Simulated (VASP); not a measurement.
# KF (Fm-3m) in VASP: single point with LDA

Aim: the single point of KF with LDA.

Everything below comes from runs of VASP 6.6.1. Logs are shortened: lines on timing, memory, paths and dates and some standing lists are left out, and cuts for length are marked.

## 1. The cell of the first run

Symmetry: Fm-3m, No. 225, cubic system. The conventional cell has a = 5.344 Å, b = 5.344 Å, c = 5.344 Å, α = 90.00°, β = 90.00°, γ = 90.00°. Within 3.5 Å of K (site symmetry m-3m) lie 6 F at 2.67 Å. F (site symmetry m-3m) has 6 K at 2.67 Å within 3.5 Å.

## 2. Single point, LDA

File INCAR:

```
PREC = Accurate
ENCUT = 600
EDIFF = 1E-6
ISMEAR = 0
SIGMA = 0.1
LREAL = F
LASPH = T
NELM = 120
ALGO = Normal
ISIF = 2
LWAVE = F
LCHARG = F
GGA = CA
NBANDS = 15
GGA_COMPAT = F
```

File KPOINTS:

```
Automatic mesh
0
Gamma
  6 6 6
```

File POSCAR:

```
KF
1.0
    0.0000000000      2.6718500000      2.6718500000
    2.6718500000      0.0000000000      2.6718500000
    2.6718500000      2.6718500000      0.0000000000
K F
1 1
Direct
    0.0000000000      0.0000000000      0.0000000000
    0.5000000000      0.5000000000      0.5000000000
```

Potentials or basis: VASP PAW LDA potentials, release 64 (K_sv, F).

Launch:

```bash
$ cat potpaw_LDA.64/K_sv/POTCAR potpaw_LDA.64/F/POTCAR > POTCAR
$ mpirun -np 1 vasp_std > vasp.out
```

OUTCAR:

```text
PREC = Accurate
   ENCUT = 600
   EDIFF = 1E-6
   ISMEAR = 0
   LREAL = F
   LASPH = T
   NELM = 120
   ISIF = 2
   GGA = CA

 ion  position               nearest neighbor table
   1  0.000  0.000  0.000-   2 2.67   2 2.67   2 2.67   2 2.67   2 2.67   2 2.67
   2  0.500  0.500  0.500-   1 2.67   1 2.67   1 2.67   1 2.67   1 2.67   1 2.67

  LATTYP: Found a face centered cubic cell.
 ALAT       =     5.3437000000

  Lattice vectors:

 A1 = (   0.0000000000,   2.6718500000,   2.6718500000)
 A2 = (   2.6718500000,   0.0000000000,   2.6718500000)
 A3 = (   2.6718500000,   2.6718500000,   0.0000000000)

Analysis of symmetry for initial positions (statically):
=====================================================================
 Subroutine PRICEL returns:
 Original cell was already a primitive cell.

 Routine SETGRP: Setting up the symmetry group for a
 face centered cubic supercell.

 Subroutine GETGRP returns: Found 48 space group operations
 (whereof 48 operations were pure point group operations)
 out of a pool of 48 trial point group operations.

The static configuration has the point symmetry O_h .

Analysis of symmetry for dynamics (positions and initial velocities):
=====================================================================
 Subroutine PRICEL returns:
 Original cell was already a primitive cell.

 Routine SETGRP: Setting up the symmetry group for a
 face centered cubic supercell.

 Subroutine GETGRP returns: Found 48 space group operations
 (whereof 48 operations were pure point group operations)
 out of a pool of 48 trial point group operations.

The dynamic configuration has the point symmetry O_h .

 Subroutine INISYM returns: Found 48 space group operations
 (whereof 48 operations are pure point group operations),
 and found     1 'primitive' translations

----------------------------------------------------------------------------------------

                                     Primitive cell

  volume of cell :      38.1475

  direct lattice vectors                    reciprocal lattice vectors
     0.000000000  2.671850000  2.671850000    -0.187136254  0.187136254  0.187136254
     2.671850000  0.000000000  2.671850000     0.187136254 -0.187136254  0.187136254
     2.671850000  2.671850000  0.000000000     0.187136254  0.187136254 -0.187136254

  length of vectors
     3.778566507  3.778566507  3.778566507     0.324129500  0.324129500  0.324129500

  position of ions in fractional coordinates (direct lattice)
     0.000000000  0.000000000  0.000000000
     0.500000000  0.500000000  0.500000000

  ion indices of the primitive-cell ions
   primitive index   ion index
                 1           1
                 2           2

----------------------------------------------------------------------------------------

 KPOINTS: Automatic mesh

Automatic generation of k-mesh.
 Grid dimensions read from file:
 generate k-points for:    6    6    6

 Generating k-lattice:

  Cartesian coordinates                     Fractional coordinates (reciprocal lattice)
    -0.031189376  0.031189376  0.031189376     0.166666667  0.000000000  0.000000000
     0.031189376 -0.031189376  0.031189376     0.000000000  0.166666667  0.000000000
     0.031189376  0.031189376 -0.031189376     0.000000000  0.000000000  0.166666667

  Length of vectors
     0.054021583  0.054021583  0.054021583

  Shift w.r.t. Gamma in fractional coordinates (k-lattice)
     0.000000000  0.000000000  0.000000000

 Subroutine IBZKPT returns following result:
 ===========================================

 Found     16 irreducible k-points:

 Following reciprocal coordinates:
            Coordinates               Weight
  0.000000  0.000000  0.000000      1.000000
  0.166667  0.000000  0.000000      8.000000
  0.333333  0.000000  0.000000      8.000000
  0.500000  0.000000  0.000000      4.000000
  0.166667  0.166667  0.000000      6.000000
  0.333333  0.166667  0.000000     24.000000
[... 8 lines left out ...]
 -0.333333  0.333333  0.166667     24.000000
 -0.333333  0.500000  0.166667     12.000000
   k-points           NKPTS =     16   k-points in BZ     NKDIM =     16   number of bands    NBANDS=     15
   number of dos      NEDOS =    301   number of ions     NIONS =      2
   total plane-waves  NPLWV =  27000
   dimension x,y,z NGX =    30 NGY =   30 NGZ =   30
   dimension x,y,z NGXF=    60 NGYF=   60 NGZF=   60
   ions per type =               1   1
   NGX,Y,Z   is equivalent  to a cutoff of  13.20, 13.20, 13.20 a.u.
   NGXF,Y,Z  is equivalent  to a cutoff of  26.40, 26.40, 26.40 a.u.
 SYSTEM =  unknown system
   PREC   = accura    normal or accurate (medium, high low for compatibility)
   ISTART =      0    job   : 0-new  1-cont  2-samecut
   ICHARG =      2    charge: 1-file 2-atom 10-const
   ISPIN  =      1    spin polarized calculation?
   LNONCOLLINEAR =      F non collinear calculations
   LSORBIT =      F    spin-orbit coupling
   LASPH  =      T    aspherical Exc in radial PAW
   ENCUT  =  600.0 eV  44.10 Ry    6.64 a.u.   7.55  7.55  7.55*2*pi/ulx,y,z
   NELM   =    120;   NELMIN=  2; NELMDL= -5     # of ELM steps
   EDIFF  = 0.1E-05   stopping-criterion for ELM
   LREAL  =      F    real-space projection
   EDIFFG = 0.1E-04   stopping-criterion for IOM
   NSW    =      0    number of steps for IOM
   IBRION =     -1    ionic relax: 0-MD 1-quasi-New 2-CG
   NFREE  =      0    steps in history (QN), initial steepest desc. (CG)
   ISIF   =      2    stress and relaxation
   ISYM   =      2    0-nonsym 1-usesym 2-fastsym
   POTIM  = 0.5000    time-step for ionic-motion
   TEBEG  =    0.0;   TEEND  =   0.0 temperature during run
   PSTRESS=    0.0 pullay stress
   NELECT =      16.0000    total number of electrons
   NUPDOWN=      -1.0000    fix difference up-down
   EMIN   =  10.00;   EMAX   =-10.00  energy-range for DOS
   EFERMI =   0.00;   METHOD = LEGACY
   ISMEAR =     0;   SIGMA  =   0.10  broadening in eV -4-tet -1-fermi 0-gaus
   EFERMI_NEDOS =   21; number of points for ismear=-14 and -15
   IALGO  =     38    algorithm
   IMIX   =      4    mixing-type and parameters
     AMIX     =   0.40;   BMIX     =  1.00
     AMIX_MAG =   1.60;   BMIX_MAG =  1.00
  volume/ion in A,a.u.               =      19.07       128.72
  Fermi-wavevector in a.u.,A,eV,Ry     =   1.225442  2.315750 20.431978  1.501708
  Thomas-Fermi vector in A             =   2.360480
   LORBIT       =      0    0 simple, 1 ext, 2 COOP (PROOUT), +10 PAW based schemes
   GGA     = CA    functional components
   LHFCALC =     F    Hartree Fock is set to
   AEXX    =    0.0000 exact exchange contribution
   IVDW    =     0    specifies the selected vdW correction
   LEPSILON=     F    determine dielectric tensor
   LRPA    =     F    only Hartree local field effects (RPA)
 non-spin polarized calculation
 Gauss-broadening in eV      SIGMA  =   0.10
  energy-cutoff  :      600.00
  volume of cell :       38.15
 maximum number of plane-waves:      1303
   NGX = 15   NGY = 15   NGZ = 15

 number of electron      15.9999997 magnetization

 Free energy of the ion-electron system (eV)
  ---------------------------------------------------
  ext. energy  EPLUGINS =         0.00000000
  ---------------------------------------------------
  free energy    TOTEN  =        -9.03607252 eV

  energy without entropy =       -9.03607252  energy(sigma->0) =       -9.03607252

 E-fermi :  -2.6950     XC(G=0):  -9.1219

 val. band max:       -3.2341549907   @ k =   0.0000   0.0000   0.0000
 cond. band min:       2.5594796973   @ k =   0.0000   0.0000   0.0000
 fundamental gap:      5.7936346880
 Fermi energy:        -2.6949656908

 k-point     1 :       0.0000    0.0000    0.0000
  band No.  band energies     occupation
      1     -28.8636      2.00000
      2     -21.4515      2.00000
      3     -12.3363      2.00000
      4     -12.3363      2.00000
      5     -12.3363      2.00000
      6      -3.2342      2.00000
      7      -3.2342      2.00000
      8      -3.2342      2.00000
      9       2.5595      0.00000
     10       7.2822      0.00000
     11       7.2822      0.00000
     12       7.2822      0.00000
     13       9.0151      0.00000
     14       9.0151      0.00000
     15      13.1428      0.00000

 k-point     2 :       0.1667    0.0000    0.0000
  band No.  band energies     occupation
      1     -28.8377      2.00000
      2     -21.4757      2.00000
      3     -12.4107      2.00000
      4     -12.3462      2.00000
      5     -12.3462      2.00000
      6      -3.4857      2.00000
      7      -3.3286      2.00000
      8      -3.3286      2.00000
      9       3.3167      0.00000
     10       6.8462      0.00000
     11       7.6553      0.00000
     12       7.6553      0.00000
     13       9.2784      0.00000
     14       9.2784      0.00000
     15      14.4511      0.00000

 k-point     3 :       0.3333    0.0000    0.0000
  band No.  band energies     occupation
      1     -28.7853      2.00000
      2     -21.5247      2.00000
      3     -12.5571      2.00000
      4     -12.3656      2.00000
      5     -12.3656      2.00000
      6      -3.8998      2.00000
      7      -3.5108      2.00000
      8      -3.5108      2.00000
      9       4.8936      0.00000
     10       6.5581      0.00000
     11       8.4068      0.00000
     12       8.4068      0.00000
     13      10.1372      0.00000
     14      10.1372      0.00000
     15      14.3669      0.00000
[... 199 lines left out ...]
 k-point    15 :      -0.3333    0.3333    0.1667
  band No.  band energies     occupation
      1     -28.7394      2.00000
      2     -21.5105      2.00000
      3     -12.7179      2.00000
      4     -12.6663      2.00000
      5     -12.4234      2.00000
      6      -3.7382      2.00000
      7      -3.4721      2.00000
      8      -3.4505      2.00000
      9       6.0393      0.00000
     10       6.3641      0.00000
     11       8.0652      0.00000
     12       9.8899      0.00000
     13      10.4926      0.00000
     14      11.5695      0.00000
     15      12.1276      0.00000

 k-point    16 :      -0.3333    0.5000    0.1667
  band No.  band energies     occupation
      1     -28.7337      2.00000
      2     -21.4904      2.00000
      3     -12.8521      2.00000
      4     -12.6622      2.00000
      5     -12.4631      2.00000
      6      -3.5693      2.00000
      7      -3.4314      2.00000
      8      -3.3554      2.00000
      9       5.4194      0.00000
     10       7.0785      0.00000
     11       7.5478      0.00000
     12      10.1936      0.00000
     13      11.0524      0.00000
     14      11.5835      0.00000
     15      11.9727      0.00000

------------------------ aborting loop because EDIFF is reached ----------------------------------------

  FORCE on cell =-STRESS in cart. coord.  units (eV):
  Direction    XX          YY          ZZ          XY          YZ          ZX
  --------------------------------------------------------------------------------------
  -------------------------------------------------------------------------------------
  Total       -0.8200340     -0.8200340     -0.8200340      0.0000000      0.0000000      0.0000000
  in kB      -34.4410359    -34.4410359    -34.4410359      0.0000000      0.0000000      0.0000000
  external PRESSURE =     -34.4410359 kB  Pullay stress =       0.0000000 kB

 VOLUME and BASIS-vectors are now :
 -----------------------------------------------------------------------------
  energy-cutoff  :      600.00
  volume of cell :       38.15
      direct lattice vectors                 reciprocal lattice vectors
     0.000000000  2.671850000  2.671850000    -0.187136254  0.187136254  0.187136254
     2.671850000  0.000000000  2.671850000     0.187136254 -0.187136254  0.187136254
     2.671850000  2.671850000  0.000000000     0.187136254  0.187136254 -0.187136254

 POSITION                                       TOTAL-FORCE (eV/Angst)
 -----------------------------------------------------------------------------------
      0.00000      0.00000      0.00000        -0.000000     -0.000000     -0.000000
      2.67185      2.67185      2.67185         0.000000      0.000000      0.000000
 -----------------------------------------------------------------------------------
    total drift:                                0.000000      0.000000      0.000000

  FREE ENERGIE OF THE ION-ELECTRON SYSTEM (eV)
  ---------------------------------------------------
  free  energy   TOTEN  =        -9.0360725157 eV

  energy  without entropy=       -9.0360725157  energy(sigma->0) =       -9.03607252
```

Run time: 9.5 s. Hardware: 1 thread of Intel Xeon 8481C, shared host; peak memory 0.15 GiB.

Results:

```
Free energy            : -9.0361 eV
Pressure               : -3.4 GPa
Band gap on the k mesh : 5.79 eV
```

Levels at points of the mesh, in eV from the valence-band top:
```
           k point  band 5  band 6  band 7  band 8  band 9  band 10  band 11  band 12
(0.00, 0.00, 0.00)   -9.10    0.00    0.00    0.00    5.79    10.52    10.52    10.52
(0.50, 0.00, 0.00)   -9.14   -0.84   -0.36   -0.36    8.78    10.22    11.97    11.97
(0.50, 0.50, 0.00)   -9.33   -0.21   -0.06   -0.06    7.90    10.11    11.40    13.59
```

Caveat: the cell stands under tension. As with any semilocal functional, this LDA gap is likely too small.
